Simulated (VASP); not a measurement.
# CaS (Fm-3m) in VASP: notebook

The runs below take CaS through single point, with PBE.

Program: VASP 6.6.1. These are calculated values, not measurements. Logs are shortened: lines on timing, memory, paths and dates and some standing lists are left out, and cuts for length are marked.

## Step 1: The cell of the first run

The structure is cubic, space group Fm-3m (No. 225). The conventional cell has a = 5.379 Å, b = 5.379 Å, c = 5.379 Å, α = 90.00°, β = 90.00°, γ = 90.00°. Within 3.5 Å of Ca (site symmetry m-3m) lie 6 S at 2.69 Å. S (site symmetry m-3m) has 6 Ca at 2.69 Å within 3.5 Å.

## Step 2: Single point, PBE

The input, INCAR:

```
ALGO = Normal
EDIFF = 1E-6
ENCUT = 500
GGA = PE
GGA_COMPAT = F
ISIF = 2
ISMEAR = 0
LASPH = T
LCHARG = F
LREAL = F
LWAVE = F
NBANDS = 15
NELM = 120
PREC = Accurate
SIGMA = 0.01
```

The input, KPOINTS:

```
k-points
0
Gamma
  2 2 2
```

The input, POSCAR:

```
CaS
1.0
    0.0000000000      2.6893801900      2.6893801900
    2.6893801900      0.0000000000      2.6893801900
    2.6893801900      2.6893801900      0.0000000000
Ca S
1 1
Direct
    0.0000000000      0.0000000000      0.0000000000
    0.5000000000      0.5000000000      0.5000000000
```

Potentials or basis: VASP PAW PBE potentials, release 64 (Ca_sv, S).

Launch:

```sh
cat potpaw_PBE.64/Ca_sv/POTCAR potpaw_PBE.64/S/POTCAR > POTCAR
mpirun -np 1 vasp_std > vasp.out
```

OUTCAR:

```text
EDIFF = 1E-6
   ENCUT = 500
   GGA = PE
   ISIF = 2
   ISMEAR = 0
   LASPH = T
   LREAL = F
   NELM = 120
   PREC = Accurate

 ion  position               nearest neighbor table
   1  0.000  0.000  0.000-   2 2.69   2 2.69   2 2.69   2 2.69   2 2.69   2 2.69
   2  0.500  0.500  0.500-   1 2.69   1 2.69   1 2.69   1 2.69   1 2.69   1 2.69

  LATTYP: Found a face centered cubic cell.
 ALAT       =     5.3787603800

  Lattice vectors:

 A1 = (   0.0000000000,   2.6893801900,   2.6893801900)
 A2 = (   2.6893801900,   0.0000000000,   2.6893801900)
 A3 = (   2.6893801900,   2.6893801900,   0.0000000000)

Analysis of symmetry for initial positions (statically):
=====================================================================
 Subroutine PRICEL returns:
 Original cell was already a primitive cell.

 Routine SETGRP: Setting up the symmetry group for a
 face centered cubic supercell.

 Subroutine GETGRP returns: Found 48 space group operations
 (whereof 48 operations were pure point group operations)
 out of a pool of 48 trial point group operations.

The static configuration has the point symmetry O_h .

Analysis of symmetry for dynamics (positions and initial velocities):
=====================================================================
 Subroutine PRICEL returns:
 Original cell was already a primitive cell.

 Routine SETGRP: Setting up the symmetry group for a
 face centered cubic supercell.

 Subroutine GETGRP returns: Found 48 space group operations
 (whereof 48 operations were pure point group operations)
 out of a pool of 48 trial point group operations.

The dynamic configuration has the point symmetry O_h .

 Subroutine INISYM returns: Found 48 space group operations
 (whereof 48 operations are pure point group operations),
 and found     1 'primitive' translations

----------------------------------------------------------------------------------------

                                     Primitive cell

  volume of cell :      38.9033

  direct lattice vectors                    reciprocal lattice vectors
     0.000000000  2.689380190  2.689380190    -0.185916443  0.185916443  0.185916443
     2.689380190  0.000000000  2.689380190     0.185916443 -0.185916443  0.185916443
     2.689380190  2.689380190  0.000000000     0.185916443  0.185916443 -0.185916443

  length of vectors
     3.803357939  3.803357939  3.803357939     0.322016726  0.322016726  0.322016726

  position of ions in fractional coordinates (direct lattice)
     0.000000000  0.000000000  0.000000000
     0.500000000  0.500000000  0.500000000

  ion indices of the primitive-cell ions
   primitive index   ion index
                 1           1
                 2           2

----------------------------------------------------------------------------------------

 KPOINTS: k-points

Automatic generation of k-mesh.
 Grid dimensions read from file:
 generate k-points for:    2    2    2

 Generating k-lattice:

  Cartesian coordinates                     Fractional coordinates (reciprocal lattice)
    -0.092958222  0.092958222  0.092958222     0.500000000  0.000000000  0.000000000
     0.092958222 -0.092958222  0.092958222     0.000000000  0.500000000  0.000000000
     0.092958222  0.092958222 -0.092958222     0.000000000  0.000000000  0.500000000

  Length of vectors
     0.161008363  0.161008363  0.161008363

  Shift w.r.t. Gamma in fractional coordinates (k-lattice)
     0.000000000  0.000000000  0.000000000

 Subroutine IBZKPT returns following result:
 ===========================================

 Found      3 irreducible k-points:

 Following reciprocal coordinates:
            Coordinates               Weight
  0.000000  0.000000  0.000000      1.000000
  0.500000  0.000000  0.000000      4.000000
  0.500000  0.500000  0.000000      3.000000
   k-points           NKPTS =      3   k-points in BZ     NKDIM =      3   number of bands    NBANDS=     15
   number of dos      NEDOS =    301   number of ions     NIONS =      2
   total plane-waves  NPLWV =  21952
   dimension x,y,z NGX =    28 NGY =   28 NGZ =   28
   dimension x,y,z NGXF=    56 NGYF=   56 NGZF=   56
   ions per type =               1   1
   NGX,Y,Z   is equivalent  to a cutoff of  12.24, 12.24, 12.24 a.u.
   NGXF,Y,Z  is equivalent  to a cutoff of  24.48, 24.48, 24.48 a.u.
 SYSTEM =  unknown system
   PREC   = accura    normal or accurate (medium, high low for compatibility)
   ISTART =      0    job   : 0-new  1-cont  2-samecut
   ICHARG =      2    charge: 1-file 2-atom 10-const
   ISPIN  =      1    spin polarized calculation?
   LNONCOLLINEAR =      F non collinear calculations
   LSORBIT =      F    spin-orbit coupling
   LASPH  =      T    aspherical Exc in radial PAW
   ENCUT  =  500.0 eV  36.75 Ry    6.06 a.u.   6.93  6.93  6.93*2*pi/ulx,y,z
   NELM   =    120;   NELMIN=  2; NELMDL= -5     # of ELM steps
   EDIFF  = 0.1E-05   stopping-criterion for ELM
   LREAL  =      F    real-space projection
   EDIFFG = 0.1E-04   stopping-criterion for IOM
   NSW    =      0    number of steps for IOM
   IBRION =     -1    ionic relax: 0-MD 1-quasi-New 2-CG
   NFREE  =      0    steps in history (QN), initial steepest desc. (CG)
   ISIF   =      2    stress and relaxation
   ISYM   =      2    0-nonsym 1-usesym 2-fastsym
   POTIM  = 0.5000    time-step for ionic-motion
   TEBEG  =    0.0;   TEEND  =   0.0 temperature during run
   PSTRESS=    0.0 pullay stress
   NELECT =      16.0000    total number of electrons
   NUPDOWN=      -1.0000    fix difference up-down
   EMIN   =  10.00;   EMAX   =-10.00  energy-range for DOS
   EFERMI =   0.00;   METHOD = LEGACY
   ISMEAR =     0;   SIGMA  =   0.01  broadening in eV -4-tet -1-fermi 0-gaus
   EFERMI_NEDOS =   21; number of points for ismear=-14 and -15
   IALGO  =     38    algorithm
   IMIX   =      4    mixing-type and parameters
     AMIX     =   0.40;   BMIX     =  1.00
     AMIX_MAG =   1.60;   BMIX_MAG =  1.00
  volume/ion in A,a.u.               =      19.45       131.27
  Fermi-wavevector in a.u.,A,eV,Ry     =   1.217454  2.300655 20.166483  1.482195
  Thomas-Fermi vector in A             =   2.352774
   LORBIT       =      0    0 simple, 1 ext, 2 COOP (PROOUT), +10 PAW based schemes
   GGA     = PE    functional components
   LHFCALC =     F    Hartree Fock is set to
   AEXX    =    0.0000 exact exchange contribution
   IVDW    =     0    specifies the selected vdW correction
   LEPSILON=     F    determine dielectric tensor
   LRPA    =     F    only Hartree local field effects (RPA)
 non-spin polarized calculation
 Gauss-broadening in eV      SIGMA  =   0.01
  energy-cutoff  :      500.00
  volume of cell :       38.90
 maximum number of plane-waves:       982
 NGX is ok and might be reduce to    28
   NGX = 13   NGY = 13   NGZ = 13

 number of electron      16.0000001 magnetization

 Free energy of the ion-electron system (eV)
  ---------------------------------------------------
  ext. energy  EPLUGINS =         0.00000000
  ---------------------------------------------------
  free energy    TOTEN  =        -9.26562723 eV

  energy without entropy =       -9.26562723  energy(sigma->0) =       -9.26562723

 E-fermi :   4.4757     XC(G=0):  -9.9935

 val. band max:        4.3711551229   @ k =   0.0000   0.0000   0.0000
 cond. band min:       5.9822615822   @ k =   0.5000   0.5000   0.0000
 fundamental gap:      1.6111064593
 Fermi energy:         4.4756665948

 k-point     1 :       0.0000    0.0000    0.0000
  band No.  band energies     occupation
      1     -34.7087      2.00000
      2     -15.6999      2.00000
      3     -15.6999      2.00000
      4     -15.6999      2.00000
      5      -7.5791      2.00000
      6       4.3712      2.00000
      7       4.3712      2.00000
      8       4.3712      2.00000
      9       8.1215      0.00000
     10       8.1215      0.00000
     11       8.1215      0.00000
     12       8.8641      0.00000
     13       8.8641      0.00000
     14       9.5966      0.00000
     15      15.4384      0.00000

 k-point     2 :       0.5000    0.0000    0.0000
  band No.  band energies     occupation
      1     -34.6812      2.00000
      2     -16.0459      2.00000
      3     -15.7239      2.00000
      4     -15.7239      2.00000
      5      -6.2907      2.00000
      6       0.5133      2.00000
      7       2.7366      2.00000
      8       2.7366      2.00000
      9       9.7500      0.00000
     10      10.7112      0.00000
     11      10.7192      0.00000
     12      10.7192      0.00000
     13      13.3788      0.00000
     14      13.3788      0.00000
     15      13.5519      0.00000

 k-point     3 :       0.5000    0.5000    0.0000
  band No.  band energies     occupation
      1     -34.6728      2.00000
      2     -15.9443      2.00000
      3     -15.7954      2.00000
      4     -15.7954      2.00000
      5      -6.7326      2.00000
      6       1.6659      2.00000
      7       3.4137      2.00000
      8       3.4137      2.00000
      9       5.9823      0.00000
     10       9.9128      0.00000
     11      11.0388      0.00000
     12      11.4406      0.00000
     13      11.4406      0.00000
     14      11.7440      0.00000
     15      16.0318      0.00000

------------------------ aborting loop because EDIFF is reached ----------------------------------------

  FORCE on cell =-STRESS in cart. coord.  units (eV):
  Direction    XX          YY          ZZ          XY          YZ          ZX
  --------------------------------------------------------------------------------------
  -------------------------------------------------------------------------------------
  Total        5.0601910      5.0601910      5.0601910     -0.0000000      0.0000000     -0.0000000
  in kB      208.3967245    208.3967245    208.3967245     -0.0000000      0.0000000     -0.0000000
  external PRESSURE =     208.3967245 kB  Pullay stress =       0.0000000 kB

 VOLUME and BASIS-vectors are now :
 -----------------------------------------------------------------------------
  energy-cutoff  :      500.00
  volume of cell :       38.90
      direct lattice vectors                 reciprocal lattice vectors
     0.000000000  2.689380190  2.689380190    -0.185916443  0.185916443  0.185916443
     2.689380190  0.000000000  2.689380190     0.185916443 -0.185916443  0.185916443
     2.689380190  2.689380190  0.000000000     0.185916443  0.185916443 -0.185916443

 POSITION                                       TOTAL-FORCE (eV/Angst)
 -----------------------------------------------------------------------------------
      0.00000      0.00000      0.00000        -0.000000      0.000000      0.000000
      2.68938      2.68938      2.68938         0.000000     -0.000000     -0.000000
 -----------------------------------------------------------------------------------
    total drift:                                0.000000      0.000000      0.000000

  FREE ENERGIE OF THE ION-ELECTRON SYSTEM (eV)
  ---------------------------------------------------
  free  energy   TOTEN  =        -9.2656272347 eV

  energy  without entropy=       -9.2656272347  energy(sigma->0) =       -9.26562723
```

It took 5 s on 1 thread of Intel Xeon Platinum 8375C at 2.90GHz (Ice Lake), shared host; peak memory 0.15 GiB.

Results:

| Item | Value |
| --- | --- |
| Free energy | -9.2656 eV |
| Pressure | 20.8 GPa |
| Band gap on the k mesh | 1.61 eV, indirect (least direct gap 2.57 eV) |

Caveat: the k points lie up to 1.01 Å⁻¹ apart. Expect the measured gap to be larger: semilocal functionals such as PBE lack the derivative discontinuity.

## Step 3: Single point, PBE

This run uses another cell than the first one, of 21.93 Å³/atom, 1.128 times its volume.

The input, INCAR:

```
  PREC = Accurate
  ENCUT = 500
  EDIFF = 1E-6
  ISMEAR = 0
  SIGMA = 0.01
  LREAL = False
  LASPH = True
  NELM = 120
  ALGO = Normal
  ISIF = 2
  LWAVE = False
  LCHARG = False
  GGA = PE
  NBANDS = 15
  GGA_COMPAT = False
```

The input, KPOINTS:

```
Automatic mesh
0
Gamma
  2 2 2
```

The input, POSCAR:

```
CaS
1.0
    0.0000000000      2.7992705300      2.7992705300
    2.7992705300      0.0000000000      2.7992705300
    2.7992705300      2.7992705300      0.0000000000
Ca S
1 1
Direct
    0.0000000000      0.0000000000      0.0000000000
    0.5000000000      0.5000000000      0.5000000000
```

Potentials or basis: VASP PAW PBE potentials, release 64 (Ca_sv, S).

Launch:

```sh
cat potpaw_PBE.64/Ca_sv/POTCAR potpaw_PBE.64/S/POTCAR > POTCAR
mpirun -np 1 vasp_std > vasp.out
```

Run time: 6.1 s. Hardware: 1 thread of Intel Xeon Platinum 8375C at 2.90GHz (Ice Lake), shared host; peak memory 0.16 GiB.

It converged, with:

```yaml
Free_energy: -9.6928 eV
Pressure: 7.8 GPa
Band_gap_on_the_k_mesh: 2.02 eV, indirect (least direct gap 2.89 eV)
```

Levels at points of the mesh, in eV from the valence-band top:
| k point | band 4 | band 5 | band 6 | band 7 | band 8 | band 9 | band 10 | band 11 | band 12 | band 13 |
| --- | --- | --- | --- | --- | --- | --- | --- | --- | --- | --- |
| (0.00, 0.00, 0.00) | -20.36 | -11.48 | 0.00 | 0.00 | 0.00 | 3.89 | 3.89 | 3.89 | 4.39 | 4.52 |
| (0.50, 0.00, 0.00) | -20.38 | -10.54 | -3.37 | -1.32 | -1.32 | 5.19 | 5.99 | 6.05 | 6.05 | 8.23 |
| (0.50, 0.50, 0.00) | -20.42 | -10.78 | -2.45 | -0.87 | -0.87 | 2.02 | 5.41 | 6.10 | 6.67 | 6.67 |

Caveat: the k points lie up to 0.97 Å⁻¹ apart.

## Step 4: Single point, PBE

This run uses another cell than the first one, of 21.93 Å³/atom, 1.128 times its volume.

The input, INCAR:

```
SYSTEM = CaS
PREC = Accurate ; ENCUT = 500
EDIFF = 1E-6 ; ISMEAR = 0
SIGMA = 0.01 ; LREAL = .FALSE.
LASPH = .TRUE. ; NELM = 120
ALGO = Normal ; ISIF = 2
LWAVE = .FALSE. ; LCHARG = .TRUE.
GGA = PE ; LELF = .TRUE.
LVHAR = .TRUE. ; NBANDS = 15
GGA_COMPAT = .FALSE.
```

The input, KPOINTS:

```
regular mesh
0
G
  2 2 2
  0 0 0
```

POSCAR is that of step 3.

Launch:

```sh
cat potpaw_PBE.64/Ca_sv/POTCAR potpaw_PBE.64/S/POTCAR > POTCAR
mpirun -np 1 vasp_std > vasp.out
```

Wall time 8 s (1 thread of Intel Xeon Platinum 8375C at 2.90GHz (Ice Lake), shared host); peak memory 0.16 GiB.

Results (log left out):

- Free energy: -9.6928 eV
- Pressure: 7.8 GPa
- Band gap on the k mesh: 2.02 eV, indirect (least direct gap 2.89 eV)

Levels at points of the mesh, in eV from the valence-band top:
```tsv
k point	band 5	band 6	band 7	band 8	band 9	band 10	band 11	band 12
(0.00, 0.00, 0.00)	-11.48	0.00	0.00	0.00	3.89	3.89	3.89	4.39
(0.50, 0.00, 0.00)	-10.54	-3.37	-1.32	-1.32	5.19	5.99	6.05	6.05
(0.50, 0.50, 0.00)	-10.78	-2.45	-0.87	-0.87	2.02	5.41	6.10	6.67
```

Caveat: the k points lie up to 0.97 Å⁻¹ apart.

(Continued in part 2 of 2.)
